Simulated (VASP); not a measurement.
# MgCd2S3 (P-3m1) in VASP: relaxation of cell and atoms with PBE

Aim: the relaxation of cell and atoms of MgCd2S3 with PBE.

Program: VASP 6.6.1. These are calculated values, not measurements. Logs are shortened: lines on timing, memory, paths and dates and some standing lists are left out, and cuts for length are marked.

**1. The cell of the first run**

It takes space group P-3m1 (No. 164, trigonal). The conventional cell has a = 3.832 Å, b = 3.832 Å, c = 9.397 Å, α = 90.00°, β = 90.00°, γ = 120.00°. Within 3.5 Å of Mg (site symmetry -3m) lie 6 S at 2.65 Å. Within 3.6 Å of Cd (site symmetry 3m) lie 6 S at 2.74 Å. Within 3.5 Å of S (site symmetry 3m) lie 3 Mg at 2.65 Å and 3 Cd at 2.74 Å. S (site symmetry -3m) has 6 Cd at 2.74 Å within 3.6 Å.

**2. Relaxation of cell and atoms, PBE**

INCAR

```
SYSTEM = MgCd2S3
PREC     = Accurate       ! precision mode
ENCUT    = 600            ! plane-wave cutoff, eV
EDIFF    = 1E-7           ! SCF threshold, eV
ISMEAR   = 0              ! smearing method
SIGMA    = 0.02           ! smearing width, eV
LREAL    = .False.        ! projectors in reciprocal space
LASPH    = .True.         ! aspherical terms in the spheres
NELM     = 100            ! most SCF steps
ALGO     = Normal         ! electronic algorithm
ISIF     = 3              ! what is computed and relaxed
LWAVE    = .False.        ! write WAVECAR
LCHARG   = .False.        ! write CHGCAR
GGA      = PE             ! functional
IBRION   = 2              ! ionic algorithm
NSW      = 100            ! ionic steps
EDIFFG   = -0.01          ! ionic threshold
```

KPOINTS

```
regular mesh
0
Gamma
  12 12 4
  0 0 0
```

POSCAR

```
MgCd2S3
1.0
    3.8315933196      0.0000000000      0.0000000000
   -1.9157966598      3.3182571517      0.0000000000
    0.0000000000      0.0000000000      9.3966595155
Mg Cd S
1 2 3
Direct
    0.0000000000      0.0000000000      0.5000000000
    0.6666666667      0.3333333333      0.8283221205
    0.3333333333      0.6666666667      0.1716778795
    0.3333333333      0.6666666667      0.6555751617
    0.6666666667      0.3333333333      0.3444248383
    0.0000000000      0.0000000000      0.0000000000
```

Potentials or basis: VASP PAW PBE potentials, release 64 (Mg, Cd, S).

On the command line:

```sh
$ cat potpaw_PBE.64/Mg/POTCAR potpaw_PBE.64/Cd/POTCAR potpaw_PBE.64/S/POTCAR > POTCAR
$ mpirun -np 1 vasp_std > vasp.out
```

OUTCAR:

```text
SYSTEM = MgCd2S3
   PREC = Accurate
   ENCUT = 600
   EDIFF = 1E-7
   ISMEAR = 0
   LREAL = .False.
   LASPH = .True.
   NELM = 100
   ISIF = 3
   GGA = PE
   IBRION = 2
   NSW = 100
   EDIFFG = -0.01

 ion  position               nearest neighbor table
   1  0.000  0.000  0.500-   4 2.65   5 2.65   4 2.65   5 2.65   5 2.65   4 2.65
   2  0.667  0.333  0.828-   6 2.74   6 2.74   6 2.74   4 2.74   4 2.74   4 2.74
   3  0.333  0.667  0.172-   6 2.74   6 2.74   6 2.74   5 2.74   5 2.74   5 2.74
   4  0.333  0.667  0.656-   1 2.65   1 2.65   1 2.65   2 2.74   2 2.74   2 2.74
   5  0.667  0.333  0.344-   1 2.65   1 2.65   1 2.65   3 2.74   3 2.74   3 2.74
   6  0.000  0.000  0.000-   2 2.74   3 2.74   3 2.74   2 2.74   2 2.74   3 2.74

  LATTYP: Found a hexagonal cell.
 ALAT       =     3.8315933196
 C/A-ratio  =     2.4524156746

  Lattice vectors:

 A1 = (   3.8315933196,   0.0000000000,   0.0000000000)
 A2 = (  -1.9157966598,   3.3182571517,   0.0000000000)
 A3 = (   0.0000000000,   0.0000000000,   9.3966595155)

Analysis of symmetry for initial positions (statically):
=====================================================================
 Subroutine PRICEL returns:
 Original cell was already a primitive cell.

 Routine SETGRP: Setting up the symmetry group for a
 hexagonal supercell.

 Subroutine GETGRP returns: Found 12 space group operations
 (whereof 12 operations were pure point group operations)
 out of a pool of 24 trial point group operations.

The static configuration has the point symmetry D_3d.

Analysis of symmetry for dynamics (positions and initial velocities):
=====================================================================
 Subroutine PRICEL returns:
 Original cell was already a primitive cell.

 Routine SETGRP: Setting up the symmetry group for a
 hexagonal supercell.

 Subroutine GETGRP returns: Found 12 space group operations
 (whereof 12 operations were pure point group operations)
 out of a pool of 24 trial point group operations.

The dynamic configuration has the point symmetry D_3d.

 Subroutine INISYM returns: Found 12 space group operations
 (whereof 12 operations are pure point group operations),
 and found     1 'primitive' translations

----------------------------------------------------------------------------------------

                                     Primitive cell

  volume of cell :     119.4711

  direct lattice vectors                    reciprocal lattice vectors
     3.831593320  0.000000000  0.000000000     0.260988032  0.150681511  0.000000000
    -1.915796660  3.318257152  0.000000000     0.000000000  0.301363021  0.000000000
     0.000000000  0.000000000  9.396659515     0.000000000  0.000000000  0.106420798

  length of vectors
     3.831593320  3.831593320  9.396659515     0.301363021  0.301363021  0.106420798

  position of ions in fractional coordinates (direct lattice)
     0.000000000  0.000000000  0.500000000
     0.666666667  0.333333333  0.828322120
     0.333333333  0.666666667  0.171677880
     0.333333333  0.666666667  0.655575162
     0.666666667  0.333333333  0.344424838
     0.000000000  0.000000000  0.000000000

  ion indices of the primitive-cell ions
   primitive index   ion index
                 1           1
                 2           2
                 3           3
                 4           4
                 5           5
                 6           6

----------------------------------------------------------------------------------------

 KPOINTS: regular mesh

Automatic generation of k-mesh.
 Grid dimensions read from file:
 generate k-points for:   12   12    4

 Generating k-lattice:

  Cartesian coordinates                     Fractional coordinates (reciprocal lattice)
     0.021749003  0.012556793  0.000000000     0.083333333  0.000000000  0.000000000
     0.000000000  0.025113585  0.000000000     0.000000000  0.083333333  0.000000000
     0.000000000  0.000000000  0.026605199     0.000000000  0.000000000  0.250000000

  Length of vectors
     0.025113585  0.025113585  0.026605199

  Shift w.r.t. Gamma in fractional coordinates (k-lattice)
     0.000000000  0.000000000  0.000000000

 Subroutine IBZKPT returns following result:
 ===========================================

 Found     69 irreducible k-points:

 Following reciprocal coordinates:
            Coordinates               Weight
  0.000000  0.000000  0.000000      1.000000
  0.083333  0.000000  0.000000      6.000000
  0.166667 -0.000000  0.000000      6.000000
  0.250000  0.000000  0.000000      6.000000
  0.333333 -0.000000  0.000000      6.000000
  0.416667  0.000000  0.000000      6.000000
[... 16 lines left out ...]
  0.166667 -0.000000  0.250000      6.000000
  0.000000  0.166667  0.250000      6.000000
 [... further k-points ...]
   k-points           NKPTS =     69   k-points in BZ     NKDIM =     69   number of bands    NBANDS=     26
   number of dos      NEDOS =    301   number of ions     NIONS =      6
   total plane-waves  NPLWV =  81920
   dimension x,y,z NGX =    32 NGY =   32 NGZ =   80
   dimension x,y,z NGXF=    64 NGYF=   64 NGZF=  160
   ions per type =               1   2   3
   NGX,Y,Z   is equivalent  to a cutoff of  13.88, 13.88, 14.15 a.u.
   NGXF,Y,Z  is equivalent  to a cutoff of  27.77, 27.77, 28.31 a.u.
 SYSTEM =  MgCd2S3
   PREC   = accura    normal or accurate (medium, high low for compatibility)
   ISTART =      0    job   : 0-new  1-cont  2-samecut
   ICHARG =      2    charge: 1-file 2-atom 10-const
   ISPIN  =      1    spin polarized calculation?
   LNONCOLLINEAR =      F non collinear calculations
   LSORBIT =      F    spin-orbit coupling
   LASPH  =      T    aspherical Exc in radial PAW
   ENCUT  =  600.0 eV  44.10 Ry    6.64 a.u.   7.65  7.65 18.77*2*pi/ulx,y,z
   NELM   =    100;   NELMIN=  2; NELMDL= -5     # of ELM steps
   EDIFF  = 0.1E-06   stopping-criterion for ELM
   LREAL  =      F    real-space projection
   EDIFFG = -.1E-01   stopping-criterion for IOM
   NSW    =    100    number of steps for IOM
   IBRION =      2    ionic relax: 0-MD 1-quasi-New 2-CG
   NFREE  =      1    steps in history (QN), initial steepest desc. (CG)
   ISIF   =      3    stress and relaxation
   ISYM   =      2    0-nonsym 1-usesym 2-fastsym
   POTIM  = 0.5000    time-step for ionic-motion
   TEBEG  =    0.0;   TEEND  =   0.0 temperature during run
   PSTRESS=    0.0 pullay stress
   NELECT =      44.0000    total number of electrons
   NUPDOWN=      -1.0000    fix difference up-down
   EMIN   =  10.00;   EMAX   =-10.00  energy-range for DOS
   EFERMI =   0.00;   METHOD = LEGACY
   ISMEAR =     0;   SIGMA  =   0.02  broadening in eV -4-tet -1-fermi 0-gaus
   EFERMI_NEDOS =   21; number of points for ismear=-14 and -15
   IALGO  =     38    algorithm
   IMIX   =      4    mixing-type and parameters
     AMIX     =   0.40;   BMIX     =  1.00
     AMIX_MAG =   1.60;   BMIX_MAG =  1.00
  volume/ion in A,a.u.               =      19.91       134.37
  Fermi-wavevector in a.u.,A,eV,Ry     =   1.173468  2.217534 18.735606  1.377028
  Thomas-Fermi vector in A             =   2.309881
   LORBIT       =      0    0 simple, 1 ext, 2 COOP (PROOUT), +10 PAW based schemes
   GGA     = PE    functional components
   LHFCALC =     F    Hartree Fock is set to
   AEXX    =    0.0000 exact exchange contribution
   IVDW    =     0    specifies the selected vdW correction
   LEPSILON=     F    determine dielectric tensor
   LRPA    =     F    only Hartree local field effects (RPA)
 conjugate gradient relaxation of ions
 non-spin polarized calculation
 Gauss-broadening in eV      SIGMA  =   0.02
  energy-cutoff  :      600.00
  volume of cell :      119.47
 maximum number of plane-waves:      4015
 NGX is ok and might be reduce to    32

--------------------------------------- Ionic step        1  -------------------------------------------

 number of electron      43.9999998 magnetization

 Free energy of the ion-electron system (eV)
  ---------------------------------------------------
  ext. energy  EPLUGINS =         0.00000000
  ---------------------------------------------------
  free energy    TOTEN  =       -20.16846972 eV

  energy without entropy =      -20.16846972  energy(sigma->0) =      -20.16846972

------------------------ aborting loop because EDIFF is reached ----------------------------------------

  FORCE on cell =-STRESS in cart. coord.  units (eV):
  Direction    XX          YY          ZZ          XY          YZ          ZX
  --------------------------------------------------------------------------------------
  -------------------------------------------------------------------------------------
  Total       -0.1105737     -0.1105737     -0.1120707     -0.0000000      0.0000000      0.0000000
  in kB       -1.4828580     -1.4828580     -1.5029331     -0.0000000      0.0000000      0.0000000
  external PRESSURE =      -1.4895497 kB  Pullay stress =       0.0000000 kB
[... 105 lines left out ...]
  energy  without entropy=      -20.1687355371  energy(sigma->0) =      -20.16873554

--------------------------------------- Ionic step        4  -------------------------------------------

 number of electron      43.9999998 magnetization

 Free energy of the ion-electron system (eV)
  ---------------------------------------------------
  ext. energy  EPLUGINS =         0.00000000
  ---------------------------------------------------
  free energy    TOTEN  =       -20.16878161 eV

  energy without entropy =      -20.16878161  energy(sigma->0) =      -20.16878161

 E-fermi :   3.0974     XC(G=0): -10.1042

 val. band max:        3.0036144453   @ k =   0.0000   0.0000   0.0000
 cond. band min:       3.9057773078   @ k =   0.5000   0.0000   0.0000
 fundamental gap:      0.9021628625
 Fermi energy:         3.0973500738

 k-point     1 :       0.0000    0.0000    0.0000
  band No.  band energies     occupation
      1      -9.6464      2.00000
      2      -8.9153      2.00000
      3      -8.7693      2.00000
      4      -4.7198      2.00000
      5      -4.7198      2.00000
      6      -4.6396      2.00000
[... 685 lines left out ...]
     25       7.8537      0.00000
     26       8.6262      0.00000

 [... further k-points ...]

------------------------ aborting loop because EDIFF is reached ----------------------------------------

  FORCE on cell =-STRESS in cart. coord.  units (eV):
  Direction    XX          YY          ZZ          XY          YZ          ZX
  --------------------------------------------------------------------------------------
  -------------------------------------------------------------------------------------
  Total        0.0075518      0.0075518      0.0082520     -0.0000000     -0.0000000      0.0000000
  in kB        0.1015110      0.1015110      0.1109225     -0.0000000     -0.0000000      0.0000000
  external PRESSURE =       0.1046482 kB  Pullay stress =       0.0000000 kB
[... 21 lines left out ...]
  FREE ENERGIE OF THE ION-ELECTRON SYSTEM (eV)
  ---------------------------------------------------
  free  energy   TOTEN  =       -20.1687816053 eV

  energy  without entropy=      -20.1687816053  energy(sigma->0) =      -20.16878161

 reached required accuracy - stopping structural energy minimisation
```

It took 6 min on 1 thread of Intel Xeon 6975P-C (Granite Rapids), shared host; peak memory 0.46 GiB.

What came out:

- Free energy: -20.1688 eV
- Relaxed volume: 19.87 Å³/atom
- Relaxed cell: a = 3.829 Å, b = 3.829 Å, c = 9.389 Å, α = 90.00°, β = 90.00°, γ = 120.00°
- Space group after relaxing (to 0.1 Å): P-3m1 (No. 164)
- Energy gained by relaxing: 0.1 meV/atom
- Ionic steps: 4
- Pressure after relaxing: 0.0 GPa
- Largest force after relaxing: 0.007 eV/Å
- Band gap on the k mesh: 0.90 eV (least direct gap 1.44 eV)

Forces on the atoms (eV/Å):
```
Mg   0.000  0.000  0.000
Cd   0.000  0.000  0.000
Cd   0.000  0.000  0.000
S    0.000  0.000 -0.007
S    0.000  0.000  0.007
S    0.000  0.000  0.000
```

The path:
```tsv
step	energy change (eV)	largest force (eV/Å)	pressure (GPa)	volume (Å³)
1	0.0000	0.0352	-0.15	119.47
2	-0.0003	0.0193	0.04	119.15
3	-0.0003	0.0187	0.05	119.14
4	-0.0003	0.0067	0.01	119.19
```

Final structure:
```cif
data_structure
_symmetry_space_group_name_H-M 'P 1'
_symmetry_Int_Tables_number 1
_cell_length_a 3.8286
_cell_length_b 3.8286
_cell_length_c 9.3893
_cell_angle_alpha 90.000
_cell_angle_beta 90.000
_cell_angle_gamma 120.000
_cell_volume 119.19
loop_
_atom_site_label
_atom_site_type_symbol
_atom_site_fract_x
_atom_site_fract_y
_atom_site_fract_z
_atom_site_occupancy
Mg1 Mg 0.00000 0.00000 0.50000 1
Cd1 Cd 0.66667 0.33333 0.82855 1
Cd2 Cd 0.33333 0.66667 0.17145 1
S1 S 0.33333 0.66667 0.65526 1
S2 S 0.66667 0.33333 0.34474 1
S3 S 0.00000 0.00000 0.00000 1
```

A k mesh can miss the band edges.
